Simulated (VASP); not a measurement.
Write the native input for VASP 6.6.1 that does the following.

* Task: relaxation of cell and atoms
* Functional: PBE
* Potentials or basis: VASP PAW PBE potentials, release 64 (Ba_sv, Mg)
* Cutoff: 600 eV
* k mesh: 3 × 3 × 3
* Occupations: gaussian, width 0.2 eV
* Spin: no spin polarisation
* Dipole correction: no
* Further INCAR settings: ALGO = Normal; EDIFF = 1e-07; IBRION = 2; EDIFFG = -0.08; NSW = 36; ISIF = 3

The structure of Ba3Mg2 lies in POSCAR:

```
Ba3Mg2
1.0
    5.2612796200      0.0000000000      0.0000000000
    0.0000000000      5.2612796200      0.0000000000
    0.0000000000      0.0000000000      5.2612796200
Ba Mg
3 2
Direct
    0.5000000000      0.0000000000      0.0000000000
    0.0000000000      0.5000000000      0.0000000000
    0.0000000000      0.0000000000      0.5000000000
    0.5000000000      0.5000000000      0.5000000000
    0.0000000000      0.0000000000      0.0000000000
```

The cell was generated, and may not be a known phase.

These files were run (other wordings do the same):

INCAR

```
ALGO = Normal
EDIFF = 1E-7
EDIFFG = -0.08
ENCUT = 600
GGA = PE
GGA_COMPAT = False
IBRION = 2
ISIF = 3
ISMEAR = 0
LASPH = True
LCHARG = False
LREAL = False
LWAVE = False
NELM = 120
NELMIN = 4
NSW = 36
PREC = Accurate
SIGMA = 0.2
```

KPOINTS

```
k-points
0
Gamma
  3 3 3
```

Potentials or basis: VASP PAW PBE potentials, release 64 (Ba_sv, Mg).

Command:

```bash
$ cat potpaw_PBE.64/Ba_sv/POTCAR potpaw_PBE.64/Mg/POTCAR > POTCAR
$ mpirun -np 1 vasp_std > vasp.out
```

It gave:

```json
{
 "Relaxed volume": "60.87 Å³/atom",
 "Relaxed cell": "a = 6.727 Å, b = 6.727 Å, c = 6.727 Å, α = 90.00°, β = 90.00°, γ = 90.00°",
 "Space group after relaxing (to 0.1 Å)": "Pm-3m (No. 221)",
 "Energy gained by relaxing": "1141.0 meV/atom",
 "Ionic steps": "5",
 "Pressure after relaxing": "-0.2 GPa",
 "Band gap on the k mesh": "zero (bands 17 and 18 overlap by 0.11 eV)"
}
```

Caveat: the k points lie up to 0.31 Å⁻¹ apart in the final cell; the volume moved by over 15 % at a fixed basis, so the end points are rough; spin-orbit coupling is left out, which moves the levels of the heavy elements.

Wall time 120 s on 1 thread of Intel Xeon 8481C, with other jobs on the host, peak memory 0.26 GiB.
